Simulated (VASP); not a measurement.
The system is Sr2SO.

```
Sr S O
1.0
     4.04324    0.00000    0.00000
     0.00000    4.04324    0.00000
     0.00000    0.00000    5.71800
Sr S O
2 1 1
Direct
  0.00000 0.00000 0.00000
  0.50000 0.50000 0.50000
  0.00000 0.00000 0.50000
  0.50000 0.50000 0.00000
```

Base run:

```yaml
Program: VASP 6.6.1
Functional: BLYP
Potentials_or_basis: VASP PAW PBE potentials, release 64 (Sr_sv, S, O)
Cutoff: 520 eV
k_mesh: 4 × 4 × 4
Occupations: gaussian, width 0.01 eV
Spin: no spin polarisation
```

Its results: band gap on the k mesh 2.34 eV; pressure 2.1 GPa.

Problem. The run is repeated on the same cell with these changes: functional from BLYP to PBE. What comes out?

Solution. Band gap on the k mesh 2.19 eV; pressure 0.0 GPa.

PBE binds more tightly than BLYP, so the same cell stands under less pressure.

Caveats: the PAW data sets were made with another functional, which shifts forces and pressure a little (at least some runs).

A k mesh can miss the band edges.

Wall time of the runs with 4 atoms in the input: PBE single point, 21 s; BLYP single point, 34 s. They ran on one MPI rank of Intel Xeon 6975P-C (Granite Rapids). Launch command: `mpirun -np 1 vasp_std > vasp.out`. The times give a sense of scale, and aren't a controlled comparison. The hosts were shared with other jobs.
